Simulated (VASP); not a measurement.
# ZrZn (Pm-3m) in VASP: further runs

Runs on ZrZn. Level: LDA. Tasks: single point.

Everything below comes from runs of VASP 6.6.1. Logs are shortened: lines on timing, memory, paths and dates and some standing lists are left out, and cuts for length are marked.

## (1) The cell of the first run

The structure is cubic, space group Pm-3m (No. 221). Conventional cell: a = 3.336 Å, b = 3.336 Å, c = 3.336 Å, α = 90.00°, β = 90.00°, γ = 90.00°. Within 3.8 Å of Zr (site symmetry m-3m) lie 8 Zn at 2.89 Å and 6 Zr at 3.34 Å. Zn (site symmetry m-3m) has 8 Zr at 2.89 Å and 6 Zn at 3.34 Å within 3.8 Å.

## (2) Single point, LDA

INCAR

```
PREC = Accurate
ENCUT = 500
EDIFF = 1E-6
ISMEAR = 1
SIGMA = 0.039
LREAL = False
LASPH = True
NELM = 120
ALGO = Normal
ISIF = 2
LWAVE = False
LCHARG = True
GGA = CA
LELF = True
LVHAR = True
NBANDS = 19
GGA_COMPAT = False
```

KPOINTS

```
regular mesh
0
Gamma
  9 9 9
```

POSCAR

```
ZrZn
1.0
    3.3360000000      0.0000000000      0.0000000000
    0.0000000000      3.3360000000      0.0000000000
    0.0000000000      0.0000000000      3.3360000000
Zr Zn
1 1
Direct
    0.5000000000      0.5000000000      0.5000000000
    0.0000000000      0.0000000000      0.0000000000
```

Potentials or basis: VASP PAW LDA potentials, release 64 (Zr_sv, Zn).

The run is started by

```bash
cat potpaw_LDA.64/Zr_sv/POTCAR potpaw_LDA.64/Zn/POTCAR > POTCAR
mpirun -np 1 vasp_std > vasp.out
```

OUTCAR:

```text
PREC = Accurate
   ENCUT = 500
   EDIFF = 1E-6
   ISMEAR = 1
   LREAL = False
   LASPH = True
   NELM = 120
   ISIF = 2
   GGA = CA

 ion  position               nearest neighbor table
   1  0.500  0.500  0.500-   2 2.89   2 2.89   2 2.89   2 2.89   2 2.89   2 2.89   2 2.89   2 2.89

   2  0.000  0.000  0.000-   1 2.89   1 2.89   1 2.89   1 2.89   1 2.89   1 2.89   1 2.89   1 2.89

  LATTYP: Found a simple cubic cell.
 ALAT       =     3.3360000000

  Lattice vectors:

 A1 = (   3.3360000000,   0.0000000000,   0.0000000000)
 A2 = (   0.0000000000,   3.3360000000,   0.0000000000)
 A3 = (   0.0000000000,   0.0000000000,   3.3360000000)

Analysis of symmetry for initial positions (statically):
=====================================================================
 Subroutine PRICEL returns:
 Original cell was already a primitive cell.

 Routine SETGRP: Setting up the symmetry group for a
 simple cubic supercell.

 Subroutine GETGRP returns: Found 48 space group operations
 (whereof 48 operations were pure point group operations)
 out of a pool of 48 trial point group operations.

The static configuration has the point symmetry O_h .

Analysis of symmetry for dynamics (positions and initial velocities):
=====================================================================
 Subroutine PRICEL returns:
 Original cell was already a primitive cell.

 Routine SETGRP: Setting up the symmetry group for a
 simple cubic supercell.

 Subroutine GETGRP returns: Found 48 space group operations
 (whereof 48 operations were pure point group operations)
 out of a pool of 48 trial point group operations.

The dynamic configuration has the point symmetry O_h .

 Subroutine INISYM returns: Found 48 space group operations
 (whereof 48 operations are pure point group operations),
 and found     1 'primitive' translations

----------------------------------------------------------------------------------------

                                     Primitive cell

  volume of cell :      37.1260

  direct lattice vectors                    reciprocal lattice vectors
     3.336000000  0.000000000  0.000000000     0.299760192  0.000000000  0.000000000
     0.000000000  3.336000000  0.000000000     0.000000000  0.299760192  0.000000000
[... 80 lines left out ...]
   LNONCOLLINEAR =      F non collinear calculations
   LSORBIT =      F    spin-orbit coupling
   LASPH  =      T    aspherical Exc in radial PAW
   ENCUT  =  500.0 eV  36.75 Ry    6.06 a.u.   6.08  6.08  6.08*2*pi/ulx,y,z
   NELM   =    120;   NELMIN=  2; NELMDL= -5     # of ELM steps
   EDIFF  = 0.1E-05   stopping-criterion for ELM
   LREAL  =      F    real-space projection
   EDIFFG = 0.1E-04   stopping-criterion for IOM
   NSW    =      0    number of steps for IOM
   IBRION =     -1    ionic relax: 0-MD 1-quasi-New 2-CG
   NFREE  =      0    steps in history (QN), initial steepest desc. (CG)
   ISIF   =      2    stress and relaxation
   ISYM   =      2    0-nonsym 1-usesym 2-fastsym
   POTIM  = 0.5000    time-step for ionic-motion
   TEBEG  =    0.0;   TEEND  =   0.0 temperature during run
   PSTRESS=    0.0 pullay stress
   NELECT =      24.0000    total number of electrons
   NUPDOWN=      -1.0000    fix difference up-down
   EMIN   =  10.00;   EMAX   =-10.00  energy-range for DOS
   EFERMI =   0.00;   METHOD = LEGACY
   ISMEAR =     1;   SIGMA  =   0.04  broadening in eV -4-tet -1-fermi 0-gaus
   EFERMI_NEDOS =   21; number of points for ismear=-14 and -15
   IALGO  =     38    algorithm
   IMIX   =      4    mixing-type and parameters
     AMIX     =   0.40;   BMIX     =  1.00
     AMIX_MAG =   1.60;   BMIX_MAG =  1.00
  volume/ion in A,a.u.               =      18.56       125.27
  Fermi-wavevector in a.u.,A,eV,Ry     =   1.415530  2.674965 27.262352  2.003726
  Thomas-Fermi vector in A             =   2.536959
   LORBIT       =      0    0 simple, 1 ext, 2 COOP (PROOUT), +10 PAW based schemes
   GGA     = CA    functional components
   LHFCALC =     F    Hartree Fock is set to
   AEXX    =    0.0000 exact exchange contribution
   IVDW    =     0    specifies the selected vdW correction
   LEPSILON=     F    determine dielectric tensor
   LRPA    =     F    only Hartree local field effects (RPA)
 non-spin polarized calculation
 Methfessel and Paxton  Order N= 1 SIGMA  =   0.04
  energy-cutoff  :      500.00
  volume of cell :       37.13
 maximum number of plane-waves:       956
   NGX = 13   NGY = 13   NGZ = 13

 number of electron      23.9999970 magnetization

 Free energy of the ion-electron system (eV)
  ---------------------------------------------------
  ext. energy  EPLUGINS =         0.00000000
  ---------------------------------------------------
  free energy    TOTEN  =       -11.73520892 eV

  energy without entropy =      -11.73537437  energy(sigma->0) =      -11.73526407

 E-fermi :   6.5176     XC(G=0): -11.7208

 val. band max:        6.4897531491   @ k =   0.4444   0.2222   0.0000
 cond. band min:       6.7726348191   @ k =   0.4444   0.4444   0.1111
 fundamental gap:      0.2828816700
 Fermi energy:         6.5176036663

 k-point     1 :       0.0000    0.0000    0.0000
  band No.  band energies     occupation
      1     -42.0553      2.00000
      2     -20.0596      2.00000
      3     -20.0596      2.00000
      4     -20.0596      2.00000
      5      -1.2704      2.00000
      6      -0.7907      2.00000
[... 505 lines left out ...]
      6      -0.6423      2.00000
[... 11 lines left out ...]
     18      14.7944      0.00000
     19      16.0866      0.00000

 [... further k-points ...]

------------------------ aborting loop because EDIFF is reached ----------------------------------------

  FORCE on cell =-STRESS in cart. coord.  units (eV):
  Direction    XX          YY          ZZ          XY          YZ          ZX
  --------------------------------------------------------------------------------------
  -------------------------------------------------------------------------------------
  Total       -1.6899610     -1.6899610     -1.6899610     -0.0000000     -0.0000000     -0.0000000
  in kB      -72.9304930    -72.9304930    -72.9304930     -0.0000000     -0.0000000     -0.0000000
  external PRESSURE =     -72.9304930 kB  Pullay stress =       0.0000000 kB

 VOLUME and BASIS-vectors are now :
 -----------------------------------------------------------------------------
  energy-cutoff  :      500.00
  volume of cell :       37.13
      direct lattice vectors                 reciprocal lattice vectors
     3.336000000  0.000000000  0.000000000     0.299760192  0.000000000  0.000000000
     0.000000000  3.336000000  0.000000000     0.000000000  0.299760192  0.000000000
     0.000000000  0.000000000  3.336000000     0.000000000  0.000000000  0.299760192

 POSITION                                       TOTAL-FORCE (eV/Angst)
 -----------------------------------------------------------------------------------
      1.66800      1.66800      1.66800         0.000000      0.000000      0.000000
      0.00000      0.00000      0.00000         0.000000      0.000000      0.000000
 -----------------------------------------------------------------------------------
    total drift:                                0.000000      0.000000     -0.000000

  FREE ENERGIE OF THE ION-ELECTRON SYSTEM (eV)
  ---------------------------------------------------
  free  energy   TOTEN  =       -11.7352089247 eV

  energy  without entropy=      -11.7353743705  energy(sigma->0) =      -11.73526407
```

OSZICAR:

```text
N       E                     dE             d eps       ncg     rms          rms(c)
DAV:   1     0.188668769346E+03    0.18867E+03   -0.12545E+04  1354   0.157E+03
DAV:   2     0.119707263209E+01   -0.18747E+03   -0.18222E+03  1398   0.367E+02
DAV:   3    -0.119364603414E+02   -0.13134E+02   -0.13004E+02  2046   0.929E+01
DAV:   4    -0.124291145558E+02   -0.49265E+00   -0.48753E+00  1707   0.120E+01
DAV:   5    -0.124393549192E+02   -0.10240E-01   -0.10239E-01  1703   0.173E+00    0.109E+01
DAV:   6    -0.118183142646E+02    0.62104E+00   -0.14760E+00  1663   0.169E+01    0.442E+00
DAV:   7    -0.117442115209E+02    0.74103E-01   -0.31172E-01  1764   0.476E+00    0.103E+00
DAV:   8    -0.117374110160E+02    0.68005E-02   -0.30369E-02  1594   0.226E+00    0.670E-01
DAV:   9    -0.117352574026E+02    0.21536E-02   -0.71782E-03  1548   0.881E-01    0.541E-02
DAV:  10    -0.117352051179E+02    0.52285E-04   -0.39350E-04  1612   0.171E-01    0.330E-02
DAV:  11    -0.117352093073E+02   -0.41894E-05   -0.21341E-05  2026   0.516E-02    0.851E-03
DAV:  12    -0.117352089247E+02    0.38262E-06   -0.22963E-06  1090   0.168E-02
   1 F= -.11735209E+02 E0= -.11735264E+02  d E =0.165446E-03
```

stdout:

```text
POSCAR found type information on POSCAR ZrZn
 POSCAR found :  2 types and       2 ions
 scaLAPACK will be used
 LDA part: xc-table for (Slater(with rela. corr.)+CA(PZ))
 , standard interpolation
 POSCAR, INCAR and KPOINTS ok, starting setup
 FFT: planning ... GRIDC
 FFT: planning ... GRID_SOFT
 FFT: planning ... GRID
 WAVECAR not read
 entering main loop
```

Wall time 20 s (1 thread of Intel Xeon 8259CL, shared host); peak memory 0.14 GiB.

What came out:

```yaml
Free_energy: -11.7352 eV
Pressure: -7.3 GPa
```

Levels at points of the mesh, in eV from the Fermi level:
```
           k point  band 9  band 10  band 11  band 12  band 13  band 14  band 15  band 16
(0.00, 0.00, 0.00)   -6.99    -6.99    -0.81    -0.81     3.47     3.47     3.47     5.51
```

Caveat: the cell stands under tension.

## (3) Single point, LDA

INCAR

```
SYSTEM = ZrZn
PREC     = Accurate       ! precision mode
ENCUT    = 500            ! plane-wave cutoff, eV
EDIFF    = 1E-6           ! SCF threshold, eV
ISMEAR   = 1              ! smearing method
SIGMA    = 0.039          ! smearing width, eV
LREAL    = .False.        ! projectors in reciprocal space
LASPH    = .True.         ! aspherical terms in the spheres
NELM     = 120            ! most SCF steps
ALGO     = Normal         ! electronic algorithm
ISIF     = 2              ! what is computed and relaxed
LWAVE    = .False.        ! write WAVECAR
LCHARG   = .False.        ! write CHGCAR
NBANDS   = 19             ! bands
GGA_COMPAT= .False.
```

KPOINTS

```
Automatic mesh
0
Gamma
  9 9 9
  0 0 0
```

POSCAR is that of step 2.

Potentials or basis: VASP PAW LDA potentials, release 64 (Zr_sv, Zn).

The run is started by

```bash
cat potpaw_LDA.64/Zr_sv/POTCAR potpaw_LDA.64/Zn/POTCAR > POTCAR
mpirun -np 1 vasp_std > vasp.out
```

OUTCAR:

```text
SYSTEM = ZrZn
   PREC = Accurate
   ENCUT = 500
   EDIFF = 1E-6
   ISMEAR = 1
   LREAL = .False.
   LASPH = .True.
   NELM = 120
   ISIF = 2

 ion  position               nearest neighbor table
   1  0.500  0.500  0.500-   2 2.89   2 2.89   2 2.89   2 2.89   2 2.89   2 2.89   2 2.89   2 2.89

   2  0.000  0.000  0.000-   1 2.89   1 2.89   1 2.89   1 2.89   1 2.89   1 2.89   1 2.89   1 2.89

  LATTYP: Found a simple cubic cell.
 ALAT       =     3.3360000000

  Lattice vectors:

 A1 = (   3.3360000000,   0.0000000000,   0.0000000000)
 A2 = (   0.0000000000,   3.3360000000,   0.0000000000)
 A3 = (   0.0000000000,   0.0000000000,   3.3360000000)

Analysis of symmetry for initial positions (statically):
=====================================================================
 Subroutine PRICEL returns:
 Original cell was already a primitive cell.

 Routine SETGRP: Setting up the symmetry group for a
 simple cubic supercell.

 Subroutine GETGRP returns: Found 48 space group operations
 (whereof 48 operations were pure point group operations)
 out of a pool of 48 trial point group operations.

The static configuration has the point symmetry O_h .

[... 158 lines left out ...]
  energy without entropy =      -11.73537437  energy(sigma->0) =      -11.73526407

 E-fermi :   6.5176     XC(G=0): -11.7208

 val. band max:        6.4897531491   @ k =   0.4444   0.2222   0.0000
 cond. band min:       6.7726348191   @ k =   0.4444   0.4444   0.1111
 fundamental gap:      0.2828816700
 Fermi energy:         6.5176036663

 k-point     1 :       0.0000    0.0000    0.0000
  band No.  band energies     occupation
      1     -42.0553      2.00000
      2     -20.0596      2.00000
      3     -20.0596      2.00000
      4     -20.0596      2.00000
      5      -1.2704      2.00000
      6      -0.7907      2.00000
[... 505 lines left out ...]
      6      -0.6423      2.00000
[... 11 lines left out ...]
     18      14.7944      0.00000
     19      16.0866      0.00000

 [... further k-points ...]

------------------------ aborting loop because EDIFF is reached ----------------------------------------

  FORCE on cell =-STRESS in cart. coord.  units (eV):
  Direction    XX          YY          ZZ          XY          YZ          ZX
  --------------------------------------------------------------------------------------
  -------------------------------------------------------------------------------------
  Total       -1.6899610     -1.6899610     -1.6899610     -0.0000000     -0.0000000     -0.0000000
  in kB      -72.9304930    -72.9304930    -72.9304930     -0.0000000     -0.0000000     -0.0000000
  external PRESSURE =     -72.9304930 kB  Pullay stress =       0.0000000 kB

 VOLUME and BASIS-vectors are now :
 -----------------------------------------------------------------------------
  energy-cutoff  :      500.00
  volume of cell :       37.13
      direct lattice vectors                 reciprocal lattice vectors
     3.336000000  0.000000000  0.000000000     0.299760192  0.000000000  0.000000000
     0.000000000  3.336000000  0.000000000     0.000000000  0.299760192  0.000000000
     0.000000000  0.000000000  3.336000000     0.000000000  0.000000000  0.299760192

 POSITION                                       TOTAL-FORCE (eV/Angst)
 -----------------------------------------------------------------------------------
      1.66800      1.66800      1.66800         0.000000      0.000000      0.000000
      0.00000      0.00000      0.00000         0.000000      0.000000      0.000000
 -----------------------------------------------------------------------------------
    total drift:                                0.000000      0.000000     -0.000000

  FREE ENERGIE OF THE ION-ELECTRON SYSTEM (eV)
  ---------------------------------------------------
  free  energy   TOTEN  =       -11.7352089247 eV

  energy  without entropy=      -11.7353743705  energy(sigma->0) =      -11.73526407
```

It took 18 s on 1 thread of Intel Xeon 8259CL, shared host; peak memory 0.14 GiB.

What came out:

- Free energy: -11.7352 eV
- Pressure: -7.3 GPa

Levels at points of the mesh, in eV from the Fermi level:
```tsv
k point	band 8	band 9	band 10	band 11	band 12	band 13	band 14	band 15	band 16	band 17
(0.00, 0.00, 0.00)	-6.99	-6.99	-6.99	-0.81	-0.81	3.47	3.47	3.47	5.51	5.51
```

Caveat: the cell stands under tension.
